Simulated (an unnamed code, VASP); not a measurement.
AlN: VASP beside the unnamed code

```
Al N
1.0
     3.08862    0.00000   -0.30886
    -1.54431    2.67482    0.15443
    -0.49436    0.00000    5.14133
Al N
2 2
Direct
  0.33333 0.66667 0.00152
  0.66667 0.33333 0.50152
  0.33333 0.66667 0.38348
  0.66667 0.33333 0.88348
```

Change from the starting cell: engineering shear strain xz -0.2000, normal strain along z +0.0400.

Alike in both runs: task relaxation of the atoms; functional LDA; k mesh 9 × 9 × 6; occupations gaussian, width 0.05 eV; no spin polarisation.

|  | VASP | unnamed code |
| --- | --- | --- |
| version | VASP 6.6.1 | unnamed code |
| potentials or method | VASP PAW LDA potentials, release 64 (Al, N) | scalar-relativistic, plane waves, PAW |
| plane-wave cutoff (eV) | 520 | 520 |
| valence electrons in the cell | 16 | 16 |

```csv
,VASP,unnamed code,unnamed code less VASP
"gap on the k mesh at the Fermi level, each at its own relaxed structure (eV)",3.36,3.36,-0.002
```

The unnamed code warns that its potentials were made for another functional, while VASP's fit it. LDA's correlation is that of Perdew and Zunger in VASP and of Perdew and Wang (1992) in the unnamed code. The unnamed code's warnings: stress scf threshold loose.

Cost of the runs:

- unnamed code: 36 s of wall time on 1 thread of an Intel Xeon Platinum 8259CL (Skylake/Cascade Lake), started by `dft run input.yaml --threads 1 --pin off --max-ram 2048MiB --backend cpu --events-out ev --progress --plain --runs-dir out`.

Each run was timed once on a host shared with other jobs, which can slow it. The unnamed code's time covers its whole relaxation, of 5 steps. The unnamed code was a development build.
